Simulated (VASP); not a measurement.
# BeCd4Te (P-6m2) in VASP: single point with PBE

Aim: the single point of BeCd4Te with PBE.

Program: VASP 6.6.1. These are calculated values, not measurements. Logs are shortened: lines on timing, memory, paths and dates and some standing lists are left out, and cuts for length are marked.

## 1. The cell of the first run

The structure is hexagonal, space group P-6m2 (No. 187). The conventional cell has a = 4.222 Å, b = 4.222 Å, c = 9.735 Å, α = 90.00°, β = 90.00°, γ = 120.00°. Within 3.7 Å of Be (site symmetry -6m2) lie 6 Cd at 2.80 Å. Within 3.6 Å of Cd (site symmetry 3m) lie 4 Cd at 2.75 to 2.96 Å and 3 Be at 2.80 Å. Within 4.0 Å of Cd (site symmetry 3m) lie 4 Cd at 2.96 to 3.62 Å and 3 Te at 3.04 Å and 3 Be at 3.91 Å. Within 4.0 Å of Te (site symmetry -6m2) lie 6 Cd at 3.04 Å.

The cell was generated, and may not be a known phase.

## 2. Single point, PBE

Contents of INCAR:

```
PREC = Accurate
ENCUT = 600
EDIFF = 1E-6
ISMEAR = 0
SIGMA = 0.2
LREAL = F
LASPH = T
NELM = 120
ALGO = Normal
ISIF = 2
LWAVE = F
LCHARG = T
GGA = PE
LELF = T
LVHAR = T
NBANDS = 37
GGA_COMPAT = F
```

Contents of KPOINTS:

```
Automatic mesh
0
Gamma
  4 4 2
```

Contents of POSCAR:

```
BeCd4Te
1.0
    4.2215774243      0.0000000000      0.0000000000
   -2.1107887122      3.6559932935      0.0000000000
    0.0000000000      0.0000000000      9.7351170766
Be Cd Te
1 4 1
Direct
    0.0000000000      0.0000000000      0.5000000000
    0.3333333333      0.6666666667      0.3587437799
    0.6666666667      0.3333333333      0.8141765894
    0.3333333333      0.6666666667      0.6412562201
    0.6666666667      0.3333333333      0.1858234106
    0.0000000000      0.0000000000      0.0000000000
```

Potentials or basis: VASP PAW PBE potentials, release 64 (Be, Cd, Te).

On the command line:

```bash
$ cat potpaw_PBE.64/Be/POTCAR potpaw_PBE.64/Cd/POTCAR potpaw_PBE.64/Te/POTCAR > POTCAR
$ mpirun -np 1 vasp_std > vasp.out
```

OUTCAR:

```text
PREC = Accurate
   ENCUT = 600
   EDIFF = 1E-6
   ISMEAR = 0
   LREAL = F
   LASPH = T
   NELM = 120
   ISIF = 2
   GGA = PE

 ion  position               nearest neighbor table
   1  0.000  0.000  0.500-   2 2.80   4 2.80   2 2.80   4 2.80   2 2.80   4 2.80
   2  0.333  0.667  0.359-   4 2.75   1 2.80   1 2.80   1 2.80   5 2.96   5 2.96   5 2.96
   3  0.667  0.333  0.814-   4 2.96   4 2.96   4 2.96   6 3.04   6 3.04   6 3.04   5 3.62
   4  0.333  0.667  0.641-   2 2.75   1 2.80   1 2.80   1 2.80   3 2.96   3 2.96   3 2.96
   5  0.667  0.333  0.186-   2 2.96   2 2.96   2 2.96   6 3.04   6 3.04   6 3.04   3 3.62
   6  0.000  0.000  0.000-   3 3.04   5 3.04   3 3.04   5 3.04   3 3.04   5 3.04

  LATTYP: Found a hexagonal cell.
 ALAT       =     4.2215774243
 C/A-ratio  =     2.3060377907

  Lattice vectors:

 A1 = (   4.2215774243,   0.0000000000,   0.0000000000)
 A2 = (  -2.1107887122,   3.6559932935,   0.0000000000)
 A3 = (   0.0000000000,   0.0000000000,   9.7351170766)

Analysis of symmetry for initial positions (statically):
=====================================================================
 Subroutine PRICEL returns:
 Original cell was already a primitive cell.

 Routine SETGRP: Setting up the symmetry group for a
 hexagonal supercell.

 Subroutine GETGRP returns: Found 12 space group operations
 (whereof 12 operations were pure point group operations)
 out of a pool of 24 trial point group operations.

The static configuration has the point symmetry D_3h.

Analysis of symmetry for dynamics (positions and initial velocities):
=====================================================================
 Subroutine PRICEL returns:
 Original cell was already a primitive cell.

 Routine SETGRP: Setting up the symmetry group for a
 hexagonal supercell.

 Subroutine GETGRP returns: Found 12 space group operations
 (whereof 12 operations were pure point group operations)
 out of a pool of 24 trial point group operations.

The dynamic configuration has the point symmetry D_3h.

 Subroutine INISYM returns: Found 12 space group operations
 (whereof 12 operations are pure point group operations),
 and found     1 'primitive' translations

----------------------------------------------------------------------------------------

                                     Primitive cell

  volume of cell :     150.2524

  direct lattice vectors                    reciprocal lattice vectors
     4.221577424  0.000000000  0.000000000     0.236878280  0.136761739  0.000000000
    -2.110788712  3.655993293  0.000000000     0.000000000  0.273523478  0.000000000
     0.000000000  0.000000000  9.735117077     0.000000000  0.000000000  0.102720901

  length of vectors
     4.221577424  4.221577424  9.735117077     0.273523478  0.273523478  0.102720901

  position of ions in fractional coordinates (direct lattice)
     0.000000000  0.000000000  0.500000000
     0.333333333  0.666666667  0.358743780
     0.666666667  0.333333333  0.814176589
     0.333333333  0.666666667  0.641256220
     0.666666667  0.333333333  0.185823411
     0.000000000  0.000000000  0.000000000

  ion indices of the primitive-cell ions
   primitive index   ion index
                 1           1
                 2           2
                 3           3
                 4           4
                 5           5
                 6           6

----------------------------------------------------------------------------------------

 KPOINTS: Automatic mesh

Automatic generation of k-mesh.
 Grid dimensions read from file:
 generate k-points for:    4    4    2

 Generating k-lattice:

  Cartesian coordinates                     Fractional coordinates (reciprocal lattice)
     0.059219570  0.034190435  0.000000000     0.250000000 -0.000000000  0.000000000
     0.000000000  0.068380869  0.000000000     0.000000000  0.250000000  0.000000000
     0.000000000  0.000000000  0.051360451     0.000000000  0.000000000  0.500000000

  Length of vectors
     0.068380869  0.068380869  0.051360451

  Shift w.r.t. Gamma in fractional coordinates (k-lattice)
     0.000000000  0.000000000  0.000000000

 Subroutine IBZKPT returns following result:
 ===========================================

 Found      8 irreducible k-points:

 Following reciprocal coordinates:
            Coordinates               Weight
  0.000000  0.000000  0.000000      1.000000
  0.250000  0.000000  0.000000      6.000000
  0.500000  0.000000  0.000000      3.000000
  0.250000  0.250000  0.000000      6.000000
  0.000000  0.000000  0.500000      1.000000
  0.250000  0.000000  0.500000      6.000000
  0.500000  0.000000  0.500000      3.000000
  0.250000  0.250000  0.500000      6.000000
   k-points           NKPTS =      8   k-points in BZ     NKDIM =      8   number of bands    NBANDS=     37
   number of dos      NEDOS =    301   number of ions     NIONS =      6
   total plane-waves  NPLWV = 103680
   dimension x,y,z NGX =    36 NGY =   36 NGZ =   80
   dimension x,y,z NGXF=    72 NGYF=   72 NGZF=  160
   ions per type =               1   4   1
   NGX,Y,Z   is equivalent  to a cutoff of  14.18, 14.18, 13.66 a.u.
   NGXF,Y,Z  is equivalent  to a cutoff of  28.35, 28.35, 27.32 a.u.
 SYSTEM =  unknown system
   PREC   = accura    normal or accurate (medium, high low for compatibility)
   ISTART =      0    job   : 0-new  1-cont  2-samecut
   ICHARG =      2    charge: 1-file 2-atom 10-const
   ISPIN  =      1    spin polarized calculation?
   LNONCOLLINEAR =      F non collinear calculations
   LSORBIT =      F    spin-orbit coupling
   LASPH  =      T    aspherical Exc in radial PAW
   ENCUT  =  600.0 eV  44.10 Ry    6.64 a.u.   8.43  8.43 19.44*2*pi/ulx,y,z
   NELM   =    120;   NELMIN=  2; NELMDL= -5     # of ELM steps
   EDIFF  = 0.1E-05   stopping-criterion for ELM
   LREAL  =      F    real-space projection
[... 7 lines left out ...]
   TEBEG  =    0.0;   TEEND  =   0.0 temperature during run
   PSTRESS=    0.0 pullay stress
   NELECT =      56.0000    total number of electrons
   NUPDOWN=      -1.0000    fix difference up-down
   EMIN   =  10.00;   EMAX   =-10.00  energy-range for DOS
   EFERMI =   0.00;   METHOD = LEGACY
   ISMEAR =     0;   SIGMA  =   0.20  broadening in eV -4-tet -1-fermi 0-gaus
   EFERMI_NEDOS =   21; number of points for ismear=-14 and -15
   IALGO  =     38    algorithm
   IMIX   =      4    mixing-type and parameters
     AMIX     =   0.40;   BMIX     =  1.00
     AMIX_MAG =   1.60;   BMIX_MAG =  1.00
  volume/ion in A,a.u.               =      25.04       168.99
  Fermi-wavevector in a.u.,A,eV,Ry     =   1.178140  2.226363 18.885089  1.388015
  Thomas-Fermi vector in A             =   2.314475
   LORBIT       =      0    0 simple, 1 ext, 2 COOP (PROOUT), +10 PAW based schemes
   GGA     = PE    functional components
   LHFCALC =     F    Hartree Fock is set to
   AEXX    =    0.0000 exact exchange contribution
   IVDW    =     0    specifies the selected vdW correction
   LEPSILON=     F    determine dielectric tensor
   LRPA    =     F    only Hartree local field effects (RPA)
 non-spin polarized calculation
 Gauss-broadening in eV      SIGMA  =   0.20
  energy-cutoff  :      600.00
  volume of cell :      150.25
 maximum number of plane-waves:      5090
 NGX is ok and might be reduce to    36
   NGX = 17   NGY = 17   NGZ = 39

 number of electron      56.0000008 magnetization

 Free energy of the ion-electron system (eV)
  ---------------------------------------------------
  ext. energy  EPLUGINS =         0.00000000
  ---------------------------------------------------
  free energy    TOTEN  =        -8.39450715 eV

  energy without entropy =       -8.38570621  energy(sigma->0) =       -8.39010668

 E-fermi :   2.8025     XC(G=0):  -9.7337

 val. band max:        2.5596483650   @ k =   0.5000   0.0000   0.0000
 cond. band min:       3.0144575843   @ k =   0.0000   0.0000   0.5000
 fundamental gap:      0.4548092193
 Fermi energy:         2.8024734921

 k-point     1 :       0.0000    0.0000    0.0000
  band No.  band energies     occupation
      1      -9.0053      2.00000
      2      -6.5876      2.00000
      3      -6.5657      2.00000
      4      -6.5657      2.00000
      5      -6.3474      2.00000
      6      -6.3474      2.00000
[... 29 lines left out ...]
     36       8.1124      0.00000
     37       9.2842      0.00000

 k-point     2 :       0.2500    0.0000    0.0000
  band No.  band energies     occupation
      1      -8.7332      2.00000
      2      -6.5656      2.00000
      3      -6.5356      2.00000
      4      -6.4529      2.00000
      5      -6.3132      2.00000
      6      -6.2933      2.00000
[... 29 lines left out ...]
     36       8.3190      0.00000
     37       8.5249      0.00000

 k-point     3 :       0.5000    0.0000    0.0000
  band No.  band energies     occupation
      1      -8.4358      2.00000
      2      -6.5512      2.00000
      3      -6.5082      2.00000
      4      -6.4119      2.00000
      5      -6.2783      2.00000
      6      -6.2209      2.00000
[... 29 lines left out ...]
     36       7.1217      0.00000
     37       9.1115      0.00000

 k-point     4 :       0.2500    0.2500    0.0000
  band No.  band energies     occupation
      1      -8.4412      2.00000
      2      -6.5354      2.00000
      3      -6.5040      2.00000
      4      -6.3510      2.00000
      5      -6.3160      2.00000
      6      -6.1998      2.00000
[... 29 lines left out ...]
     36       8.1130      0.00000
     37       8.9179      0.00000

 k-point     5 :       0.0000    0.0000    0.5000
  band No.  band energies     occupation
      1      -9.0019      2.00000
      2      -6.5887      2.00000
      3      -6.5326      2.00000
      4      -6.5326      2.00000
      5      -6.4028      2.00000
      6      -6.4028      2.00000
[... 29 lines left out ...]
     36       8.1696      0.00000
     37       9.1380      0.00000

 k-point     6 :       0.2500    0.0000    0.5000
  band No.  band energies     occupation
      1      -8.7314      2.00000
      2      -6.5592      2.00000
      3      -6.5072      2.00000
      4      -6.5054      2.00000
      5      -6.3709      2.00000
      6      -6.2354      2.00000
[... 29 lines left out ...]
     36       7.5987      0.00000
     37       8.2891      0.00000

 k-point     7 :       0.5000    0.0000    0.5000
  band No.  band energies     occupation
      1      -8.4356      2.00000
      2      -6.5443      2.00000
      3      -6.4797      2.00000
      4      -6.4076      2.00000
      5      -6.3388      2.00000
      6      -6.2284      2.00000
[... 29 lines left out ...]
     36       7.3770      0.00000
     37       8.1331      0.00000

 k-point     8 :       0.2500    0.2500    0.5000
  band No.  band energies     occupation
      1      -8.4408      2.00000
      2      -6.5287      2.00000
      3      -6.5201      2.00000
      4      -6.3940      2.00000
      5      -6.2832      2.00000
      6      -6.1600      2.00000
[... 29 lines left out ...]
     36       8.8428      0.00000
     37       9.3569      0.00000

------------------------ aborting loop because EDIFF is reached ----------------------------------------

  FORCE on cell =-STRESS in cart. coord.  units (eV):
  Direction    XX          YY          ZZ          XY          YZ          ZX
  --------------------------------------------------------------------------------------
  -------------------------------------------------------------------------------------
  Total        0.1176999      0.1176999     -0.2323570     -0.0000000     -0.0000000      0.0000000
  in kB        1.2550622      1.2550622     -2.4776786     -0.0000000     -0.0000000      0.0000000
  external PRESSURE =       0.0108152 kB  Pullay stress =       0.0000000 kB

 VOLUME and BASIS-vectors are now :
 -----------------------------------------------------------------------------
  energy-cutoff  :      600.00
  volume of cell :      150.25
      direct lattice vectors                 reciprocal lattice vectors
     4.221577424  0.000000000  0.000000000     0.236878280  0.136761739  0.000000000
    -2.110788712  3.655993293  0.000000000     0.000000000  0.273523478  0.000000000
     0.000000000  0.000000000  9.735117077     0.000000000  0.000000000  0.102720901

 POSITION                                       TOTAL-FORCE (eV/Angst)
 -----------------------------------------------------------------------------------
      0.00000      0.00000      4.86756         0.000000     -0.000000     -0.000000
     -0.00000      2.43733      3.49241        -0.000000      0.000000      0.009668
      2.11079      1.21866      7.92610         0.000000     -0.000000      0.012833
     -0.00000      2.43733      6.24270        -0.000000      0.000000     -0.009668
      2.11079      1.21866      1.80901         0.000000      0.000000     -0.012833
      0.00000      0.00000      0.00000         0.000000     -0.000000     -0.000000
 -----------------------------------------------------------------------------------
    total drift:                                0.000000     -0.000000      0.000000

  FREE ENERGIE OF THE ION-ELECTRON SYSTEM (eV)
  ---------------------------------------------------
  free  energy   TOTEN  =        -8.3945071482 eV

  energy  without entropy=       -8.3857062072  energy(sigma->0) =       -8.39010668
```

It took 36 s on 1 thread of Intel Xeon 8481C, shared host; peak memory 0.33 GiB.

What came out:

```yaml
Free_energy: -8.3945 eV
Pressure: 0.0 GPa
Largest_force: 0.013 eV/Å
Band_gap_on_the_k_mesh: zero (bands 28 and 29 overlap by 3.41 eV)
```

Forces in eV/Å, atoms in the order of the input:
```
Be   0.000  0.000  0.000
Cd   0.000  0.000  0.010
Cd   0.000  0.000  0.013
Cd   0.000  0.000 -0.010
Cd   0.000  0.000 -0.013
Te   0.000  0.000  0.000
```

Caveat: the k points lie up to 0.43 Å⁻¹ apart, too coarse for converged energies and pressures of a metal; spin-orbit coupling is left out, which moves the levels of the heavy elements.

The gap in the log of VASP goes by the Fermi energy; the results here count the filled bands.